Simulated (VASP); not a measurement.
# C (Fd-3m) in VASP: settings compared

The runs below take C through G0W0 quasiparticle levels, with LDA, PBE, r2SCAN.

Everything below comes from runs of VASP 6.6.1. Logs are shortened: lines on timing, memory, paths and dates and some standing lists are left out, and cuts for length are marked.

### Step 1. The cell of the first run

The structure is cubic, space group Fd-3m (No. 227). The conventional cell has a = 3.560 Å, b = 3.560 Å, c = 3.560 Å, α = 90.00°, β = 90.00°, γ = 90.00°. C (site symmetry -43m) has 4 C at 1.54 Å within 2.1 Å.

### Step 2. G0W0 quasiparticle levels, LDA

File POSCAR:

```
C
1.0
    0.0000000000      1.7801241411      1.7801241411
    1.7801241411      0.0000000000      1.7801241411
    1.7801241411      1.7801241411      0.0000000000
C
2
Direct
    0.0000000000      0.0000000000      0.0000000000
    0.2500000000      0.2500000000      0.2500000000
```

File INCAR.step1:

```
PREC = Accurate ; ENCUT = 500
EDIFF = 1E-8 ; ISMEAR = 0
SIGMA = 0.01 ; LREAL = F
LASPH = T ; NELM = 100
ALGO = Normal ; LWAVE = T
LCHARG = F
```

File INCAR.step2:

```
PREC = Accurate ; ENCUT = 500
EDIFF = 1E-8 ; ISMEAR = 0
SIGMA = 0.01 ; LREAL = F
LASPH = T ; NELM = 1
ALGO = Exact ; LWAVE = T
LCHARG = F ; NBANDS = 34
LOPTICS = T ; ISTART = 1
```

File INCAR.step3:

```
PREC = Accurate ; ENCUT = 500
EDIFF = 1E-8 ; ISMEAR = 0
SIGMA = 0.01 ; LREAL = F
LASPH = T ; ALGO = EVGW0
LWAVE = F ; LCHARG = F
NELMGW = 1 ; NBANDS = 34
ENCUTGW = 60.0 ; NOMEGA = 48
PRECFOCK = Fast ; ISTART = 1
NBANDSGW = 12
```

File KPOINTS:

```
regular mesh
0
Gamma
  4 4 4
```

Potentials or basis: VASP PAW LDA potentials, release 64 (C_GW).

On the command line:

```console
> cat potpaw_LDA.64/C_GW/POTCAR > POTCAR
> cp INCAR.step1 INCAR
> mpirun -np 1 vasp_std > vasp.out
> cp INCAR.step2 INCAR
> mpirun -np 1 vasp_std > vasp.out
> cp INCAR.step3 INCAR
> mpirun -np 1 vasp_std > vasp.out
```

OUTCAR:

```text
PREC = Accurate
   ENCUT = 500
   EDIFF = 1E-8
   ISMEAR = 0
   LREAL = F
   LASPH = T
   NELMGW = 1
   ENCUTGW = 60.0
   PRECFOCK = Fast
   ISTART = 1

 ion  position               nearest neighbor table
   1  0.000  0.000  0.000-   2 1.54   2 1.54   2 1.54   2 1.54
   2  0.250  0.250  0.250-   1 1.54   1 1.54   1 1.54   1 1.54

  LATTYP: Found a face centered cubic cell.
 ALAT       =     3.5602482822

  Lattice vectors:

 A1 = (   0.0000000000,   1.7801241411,   1.7801241411)
 A2 = (   1.7801241411,   0.0000000000,   1.7801241411)
 A3 = (   1.7801241411,   1.7801241411,   0.0000000000)

Analysis of symmetry for initial positions (statically):
=====================================================================
 Subroutine PRICEL returns:
 Original cell was already a primitive cell.

 Routine SETGRP: Setting up the symmetry group for a
 face centered cubic supercell.

 Subroutine GETGRP returns: Found 48 space group operations
 (whereof 24 operations were pure point group operations)
 out of a pool of 48 trial point group operations.

The static configuration has the point symmetry T_d .
 The point group associated with its full space group is O_h .

Analysis of symmetry for dynamics (positions and initial velocities):
=====================================================================
 Subroutine PRICEL returns:
 Original cell was already a primitive cell.

 Routine SETGRP: Setting up the symmetry group for a
 face centered cubic supercell.

 Subroutine GETGRP returns: Found 48 space group operations
 (whereof 24 operations were pure point group operations)
 out of a pool of 48 trial point group operations.

The dynamic configuration has the point symmetry T_d .
 The point group associated with its full space group is O_h .

 Subroutine INISYM returns: Found 48 space group operations
 (whereof 24 operations are pure point group operations),
 and found     1 'primitive' translations

----------------------------------------------------------------------------------------

                                     Primitive cell

  volume of cell :      11.2819

  direct lattice vectors                    reciprocal lattice vectors
     0.000000000  1.780124141  1.780124141    -0.280879287  0.280879287  0.280879287
     1.780124141  0.000000000  1.780124141     0.280879287 -0.280879287  0.280879287
     1.780124141  1.780124141  0.000000000     0.280879287  0.280879287 -0.280879287

  length of vectors
     2.517475703  2.517475703  2.517475703     0.486497196  0.486497196  0.486497196

  position of ions in fractional coordinates (direct lattice)
     0.000000000  0.000000000  0.000000000
     0.250000000  0.250000000  0.250000000

  ion indices of the primitive-cell ions
   primitive index   ion index
                 1           1
                 2           2

----------------------------------------------------------------------------------------

 KPOINTS: regular mesh

Automatic generation of k-mesh.
 Grid dimensions read from file:
 generate k-points for:    4    4    4

 Generating k-lattice:

  Cartesian coordinates                     Fractional coordinates (reciprocal lattice)
    -0.070219822  0.070219822  0.070219822     0.250000000  0.000000000  0.000000000
     0.070219822 -0.070219822  0.070219822     0.000000000  0.250000000  0.000000000
     0.070219822  0.070219822 -0.070219822     0.000000000  0.000000000  0.250000000

  Length of vectors
     0.121624299  0.121624299  0.121624299

  Shift w.r.t. Gamma in fractional coordinates (k-lattice)
     0.000000000  0.000000000  0.000000000

 Subroutine IBZKPT returns following result:
 ===========================================

 Found      8 irreducible k-points:

 Following reciprocal coordinates:
            Coordinates               Weight
  0.000000  0.000000  0.000000      1.000000
  0.250000  0.000000  0.000000      8.000000
  0.500000  0.000000  0.000000      4.000000
  0.250000  0.250000  0.000000      6.000000
  0.500000  0.250000  0.000000     24.000000
 -0.250000  0.250000  0.000000     12.000000
  0.500000  0.500000  0.000000      3.000000
 -0.250000  0.500000  0.250000      6.000000
   k-points           NKPTS =      8   k-points in BZ     NKDIM =     64   number of bands    NBANDS=     34
   number of dos      NEDOS =    301   number of ions     NIONS =      2
   total plane-waves  NPLWV =   5832
   dimension x,y,z NGX =    18 NGY =   18 NGZ =   18
   dimension x,y,z NGXF=    36 NGYF=   36 NGZF=   36
   ions per type =               2
   NGX,Y,Z   is equivalent  to a cutoff of  11.89, 11.89, 11.89 a.u.
   NGXF,Y,Z  is equivalent  to a cutoff of  23.77, 23.77, 23.77 a.u.
 SYSTEM =  unknown system
   PREC   = accura    normal or accurate (medium, high low for compatibility)
   ISTART =      1    job   : 0-new  1-cont  2-samecut
   ICHARG =      0    charge: 1-file 2-atom 10-const
   ISPIN  =      1    spin polarized calculation?
   LNONCOLLINEAR =      F non collinear calculations
   LSORBIT =      F    spin-orbit coupling
   LASPH  =      T    aspherical Exc in radial PAW
   ENCUT  =  500.0 eV  36.75 Ry    6.06 a.u.   4.59  4.59  4.59*2*pi/ulx,y,z
   NELM   =     60;   NELMIN=  2; NELMDL=  0     # of ELM steps
   EDIFF  = 0.1E-07   stopping-criterion for ELM
   LREAL  =      F    real-space projection
   EDIFFG = 0.1E-06   stopping-criterion for IOM
   NSW    =      0    number of steps for IOM
   IBRION =     -1    ionic relax: 0-MD 1-quasi-New 2-CG
   NFREE  =      0    steps in history (QN), initial steepest desc. (CG)
   ISIF   =      0    stress and relaxation
   ISYM   =      3    0-nonsym 1-usesym 2-fastsym
   POTIM  = 0.5000    time-step for ionic-motion
   TEBEG  =    0.0;   TEEND  =   0.0 temperature during run
   PSTRESS=    0.0 pullay stress
   NELECT =       8.0000    total number of electrons
   NUPDOWN=      -1.0000    fix difference up-down
   EMIN   =  10.00;   EMAX   =-10.00  energy-range for DOS
   EFERMI =   0.00;   METHOD = LEGACY
   ISMEAR =     0;   SIGMA  =   0.01  broadening in eV -4-tet -1-fermi 0-gaus
   EFERMI_NEDOS =   21; number of points for ismear=-14 and -15
   IALGO  =     38    algorithm
   IMIX   =      4    mixing-type and parameters
     AMIX     =   0.40;   BMIX     =  1.00
     AMIX_MAG =   1.60;   BMIX_MAG =  1.00
  volume/ion in A,a.u.               =       5.64        38.07
  Fermi-wavevector in a.u.,A,eV,Ry     =   1.459860  2.758735 28.996616  2.131191
  Thomas-Fermi vector in A             =   2.576377
   LORBIT       =      0    0 simple, 1 ext, 2 COOP (PROOUT), +10 PAW based schemes
   GGA     = CA    functional components
   LHFCALC =     T    Hartree Fock is set to
   PRECFOCK=fast      Normal, Fast or Accurate (Low or Medium for compatibility)
   ENCUT4O =  -1.0   cutoff for four orbital integrals eV
   NKREDX  =     1    reduce k-point grid by
   NKREDY  =     1    reduce k-point grid by
   NKREDZ  =     1    reduce k-point grid by
   AEXX    =    1.0000 exact exchange contribution
   HFSCREEN=    0.0000 screening length (either q_TF or 0.3 A-1)
   HFSCREENC=   0.0000 screening length for correlation (either q_TF or 0.3 A-1)
   ENCUTFOCK=  -1.0 apply spherical cutoff to Coloumb kernel
   IVDW    =     0    specifies the selected vdW correction
   LEPSILON=     F    determine dielectric tensor
   LRPA    =     F    only Hartree local field effects (RPA)
   LRPAFORCE           =     F    calculate RPA forces
   ENCUTGW             =  60.0    cutoff for response function in eV
   ENCUTGWSOFT         =  48.0    soft cutoff for Coulomb kernel in GW response function in eV
   ENCUTLF             =  -1.0    cutoff for local field effects
   NELMGW              =     1    number of iterations in solving QP/BSE equation
   NELMHF              =     1    number of iterations in the inner HF iteration
   NKREDLFX            =     1    NKREDLFY  =   1   NKREDLFZ  =   1
 non-spin polarized calculation
 Gauss-broadening in eV      SIGMA  =   0.01
  energy-cutoff  :      500.00
  volume of cell :       11.28
 maximum number of plane-waves:       302
  NGX = 12; NGY = 12; NGZ = 12
   NGX =  9   NGY =  9   NGZ =  9
 maximum number of plane-waves:        15
 NGX is ok and might be reduce to    10

 QP shifts <psi_nk| G(iteration)W_0 |psi_nk>: iteration 1
 for sc-GW calculations column KS-energies equals QP-energies in previous step
 and V_xc(KS)=  KS-energies - (<T + V_ion + V_H > + <T+V_H+V_ion>^1  + <V_x>^1)

 k-point   1 :       0.0000    0.0000    0.0000
  band No.  KS-energies  QP-energies   sigma(KS)   V_xc(KS)     V^pw_x(r,r')   Z            occupation Imag(sigma)

      1     -11.5305     -12.5497     -16.1263     -14.7890     -25.3381       0.7621       2.0000       1.4754
      2       9.8710      10.1820     -16.6380     -17.0126     -19.4911       0.8301       2.0000       0.0969
      3       9.8710      10.1820     -16.6380     -17.0126     -19.4911       0.8301       2.0000       0.0969
      4       9.8710      10.1820     -16.6380     -17.0126     -19.4911       0.8301       2.0000       0.0969
      5      15.4234      17.1620     -13.6901     -15.7990      -9.1179       0.8244       0.0000      -0.1142
      6      15.4234      17.1620     -13.6901     -15.7990      -9.1179       0.8244       0.0000      -0.1142
      7      15.4234      17.1620     -13.6901     -15.7990      -9.1179       0.8244       0.0000      -0.1142
      8      23.5497      24.9925     -14.4211     -16.2614      -7.5610       0.7840       0.0000      -0.2737
      9      28.9255      29.8690     -11.2901     -12.4520      -4.3593       0.8120       0.0000      -0.4299
     10      36.5392      37.8872     -12.3329     -13.9711      -5.8590       0.8229       0.0000      -0.5932
     11      36.5392      37.8872     -12.3329     -13.9711      -5.8590       0.8229       0.0000      -0.5932
     12      37.1954      38.3601     -10.5790     -11.9984      -3.2621       0.8206       0.0000      -0.9933

 k-point   2 :       0.2500    0.0000    0.0000
  band No.  KS-energies  QP-energies   sigma(KS)   V_xc(KS)     V^pw_x(r,r')   Z            occupation Imag(sigma)
[... 97 lines left out ...]
      1      -1.9414      -2.7269     -16.9540     -15.9351     -23.4212       0.7710       2.0000       0.4027
      2      -1.9414      -2.7269     -16.9540     -15.9351     -23.4212       0.7710       2.0000       0.4027
      3       1.4515       1.0609     -15.5968     -15.1046     -20.1382       0.7936       2.0000       0.2094
      4       1.4515       1.0609     -15.5968     -15.1046     -20.1382       0.7936       2.0000       0.2094
      5      20.3273      21.9629     -12.5728     -14.5717      -7.0182       0.8182       0.0000      -0.1647
      6      20.3273      21.9629     -12.5728     -14.5717      -7.0182       0.8182       0.0000      -0.1647
      7      22.2733      24.1982     -13.9073     -16.3281      -7.5421       0.7952       0.0000      -0.2324
      8      22.2733      24.1982     -13.9073     -16.3281      -7.5421       0.7952       0.0000      -0.2324
      9      31.0002      33.2364     -13.0840     -15.9357      -5.6263       0.7842       0.0000      -0.5488
     10      31.0002      33.2364     -13.0840     -15.9357      -5.6263       0.7842       0.0000      -0.5488
     11      40.1508      41.8097     -11.7886     -13.8491      -4.1887       0.8051       0.0000      -1.0377
     12      40.1508      41.8097     -11.7886     -13.8491      -4.1887       0.8051       0.0000      -1.0377
```

It took 9 s on 1 thread of Intel Xeon 6975P-C, shared host; peak memory 0.13 GiB.

Results:

- Band gap on the k mesh, mean-field level: 4.42 eV, indirect (least direct gap 5.55 eV)
- Quasiparticle gap: 5.38 eV
- Least direct quasiparticle gap: 6.98 eV

Caveat: the k points lie up to 0.76 Å⁻¹ apart; bands, screening cutoff and mesh are small and nothing is extrapolated, so the quasiparticle values aren't converged. A k mesh can miss the band edges.

### Step 3. G0W0 quasiparticle levels, PBE

POSCAR is that of step 2.

File INCAR.step1:

```
PREC = Accurate ; ENCUT = 500
EDIFF = 1E-8 ; ISMEAR = 0
SIGMA = 0.01 ; LREAL = False
LASPH = True ; NELM = 80
ALGO = Normal ; LWAVE = True
LCHARG = False ; GGA = PE
```

File INCAR.step2:

```
PREC = Accurate ; ENCUT = 500
EDIFF = 1E-8 ; ISMEAR = 0
SIGMA = 0.01 ; LREAL = False
LASPH = True ; NELM = 1
ALGO = Exact ; LWAVE = True
LCHARG = False ; GGA = PE
NBANDS = 34 ; LOPTICS = True
ISTART = 1
```

File INCAR.step3:

```
PREC = Accurate ; ENCUT = 500
EDIFF = 1E-8 ; ISMEAR = 0
SIGMA = 0.01 ; LREAL = False
LASPH = True ; ALGO = EVGW0
LWAVE = False ; LCHARG = False
GGA = PE ; NELMGW = 1
NBANDS = 34 ; ENCUTGW = 60
NOMEGA = 48 ; PRECFOCK = Fast
ISTART = 1 ; NBANDSGW = 12
```

File KPOINTS:

```
Automatic mesh
0
Gamma
  6 6 6
```

Potentials or basis: VASP PAW PBE potentials, release 64 (C_GW).

On the command line:

```console
> cat potpaw_PBE.64/C_GW/POTCAR > POTCAR
> cp INCAR.step1 INCAR
> mpirun -np 1 vasp_std > vasp.out
> cp INCAR.step2 INCAR
> mpirun -np 1 vasp_std > vasp.out
> cp INCAR.step3 INCAR
> mpirun -np 1 vasp_std > vasp.out
```

OUTCAR:

```text
PREC = Accurate
   ENCUT = 500
   EDIFF = 1E-8
   ISMEAR = 0
   LREAL = False
   LASPH = True
   GGA = PE
   NELMGW = 1
   ENCUTGW = 60
   PRECFOCK = Fast
   ISTART = 1

 ion  position               nearest neighbor table
   1  0.000  0.000  0.000-   2 1.54   2 1.54   2 1.54   2 1.54
   2  0.250  0.250  0.250-   1 1.54   1 1.54   1 1.54   1 1.54

[... 192 lines left out ...]
      2       9.8438       9.9634     -16.6710     -16.8145     -19.2155       0.8338       2.0000       0.0865
      3       9.8438       9.9634     -16.6710     -16.8145     -19.2155       0.8338       2.0000       0.0865
      4       9.8438       9.9634     -16.6710     -16.8145     -19.2155       0.8338       2.0000       0.0865
      5      15.4505      17.0110     -13.6583     -15.5365      -9.3291       0.8308       0.0000      -0.1058
      6      15.4505      17.0110     -13.6583     -15.5365      -9.3291       0.8308       0.0000      -0.1058
      7      15.4505      17.0110     -13.6583     -15.5365      -9.3291       0.8308       0.0000      -0.1058
      8      23.2911      24.8542     -14.3992     -16.3841      -7.7685       0.7875       0.0000      -0.2454
      9      29.2089      29.7921     -11.1749     -11.8925      -4.3427       0.8128       0.0000      -0.4261
     10      36.4414      37.8024     -12.2652     -13.9081      -5.9182       0.8284       0.0000      -0.5900
     11      36.4414      37.8024     -12.2652     -13.9081      -5.9182       0.8284       0.0000      -0.5900
     12      37.4454      38.3336     -10.4673     -11.5373      -3.2737       0.8301       0.0000      -1.0404
[... 228 lines left out ...]
      1      -2.4120      -3.2428     -16.8878     -15.8009     -23.3944       0.7643       2.0000       0.4116
      2      -2.4120      -3.2428     -16.8878     -15.8009     -23.3944       0.7643       2.0000       0.4116
      3       1.9896       1.3802     -15.8914     -15.1269     -20.2840       0.7971       2.0000       0.1914
      4       1.9896       1.3802     -15.8914     -15.1269     -20.2840       0.7971       2.0000       0.1914
      5      18.0912      19.3118     -12.7784     -14.2519      -7.6327       0.8283       0.0000      -0.1370
      6      18.0912      19.3118     -12.7784     -14.2519      -7.6327       0.8283       0.0000      -0.1370
      7      24.4266      26.4444     -13.6846     -16.2511      -6.9648       0.7862       0.0000      -0.2866
      8      24.4266      26.4444     -13.6846     -16.2511      -6.9648       0.7862       0.0000      -0.2866
      9      31.6282      33.4647     -12.9630     -15.2864      -5.4953       0.7905       0.0000      -0.6012
     10      31.6282      33.4647     -12.9630     -15.2864      -5.4953       0.7905       0.0000      -0.6012
     11      40.6171      41.9561     -11.7670     -13.4156      -4.2605       0.8122       0.0000      -1.0831
     12      40.6171      41.9561     -11.7670     -13.4156      -4.2605       0.8122       0.0000      -1.0831
```

OUTCAR.step2:

```text
PREC = Accurate
   ENCUT = 500
   EDIFF = 1E-8
   ISMEAR = 0
   LREAL = False
[... 850 lines left out ...]
     0.00000     6.23552     6.23552     6.23552    -0.00000    -0.00000     0.00000
     1.52077     6.35750     6.35750     6.35750    -0.00000    -0.00000     0.00000
     3.04155     6.78881     6.78881     6.78881    -0.00000    -0.00000     0.00000
     4.56232     7.93305     7.93305     7.93305    -0.00000    -0.00000     0.00000
     6.08309     6.97553     6.97553     6.97553    -0.00000    -0.00000     0.00000
     7.60387    11.06993    11.06993    11.06993    -0.00000    -0.00000     0.00000
[... 92 lines left out ...]
   149.03582     0.95526     0.95526     0.95526     0.00000     0.00000    -0.00000
   150.55660     0.95621     0.95621     0.95621     0.00000     0.00000    -0.00000
```

Run time: 67 s. Hardware: 1 thread of Intel Xeon 8259CL, shared host; peak memory 0.17 GiB.

What came out:

```
Band gap on the k mesh, mean-field level : 4.17 eV, indirect (least direct gap 5.61 eV)
Quasiparticle gap                        : 5.05 eV
Least direct quasiparticle gap           : 7.05 eV
```

Caveat: the k points lie up to 0.51 Å⁻¹ apart; bands, screening cutoff and mesh are small and nothing is extrapolated, so the quasiparticle values aren't converged. A k mesh can miss the band edges.

(Part 1 of 2 ends here.)
